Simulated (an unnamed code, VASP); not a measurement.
Two plane-wave programs on Al2BAs3

```xyz
6
Lattice="-1.8975 1.8975 8.3613 1.8975 -1.8975 8.3613 1.8975 1.8975 -8.3613" Properties=species:S:1:pos:R:3 pbc="T T T"
Al    0.0000    0.0000   11.0346
Al    0.0000    0.0000    5.6880
B     0.0000    0.0000    0.0000
As    0.0000    1.8975    1.1386
As    1.8975    0.0000    4.1807
As    0.0000    1.8975    7.2227
```

Alike in both runs: task relaxation of cell and atoms; functional PBE; k mesh 10 × 10 × 10; occupations gaussian, width 0.02 eV; no spin polarisation.

|  | VASP | unnamed code |
| --- | --- | --- |
| version | VASP 6.6.1 | unnamed code |
| potentials or method | VASP PAW PBE potentials, release 64 (Al, B, As) | scalar-relativistic, plane waves, PAW |
| plane-wave cutoff (eV) | 600 | 420 |
| valence electrons in the cell | 24 | 54 |

The unnamed code gave:

- gap on the k mesh at the Fermi level, each at its own relaxed structure (eV): 0.84
- relaxed volume (Å³/atom): 20.13
- relaxed length of the cell vector where the two differ most in proportion (Å): 8.792

**Question.** Estimate VASP's values.

**Answer.** gap on the k mesh at the Fermi level, each at its own relaxed structure (eV): 0.83; relaxed volume (Å³/atom): 20.18; relaxed length of the cell vector where the two differ most in proportion (Å): 8.799.

VASP's potentials hold 24 valence electrons a cell and the unnamed code's 54, so a difference there can come from the potentials and not from the codes.

Cost of the runs:

|  | VASP | unnamed code |
| --- | --- | --- |
| wall time | not given | 158 s |
| run on | 1 core | 1 thread |
| processor | Intel Xeon 6975P-C (Granite Rapids) | Intel Xeon Platinum 8259CL (Skylake/Cascade Lake) |
| launch command | `mpirun -np 1 vasp_std > vasp.out` | `dft run input.yaml --threads 1 --pin off --max-ram 2560MiB --backend cpu --events-out ev --progress --plain --runs-dir out` |

Each time is that of a single run on a shared host, so it is rough. The unnamed code's time covers its whole relaxation, of 4 steps. The unnamed code was a development build. These times show the scale of the cost.
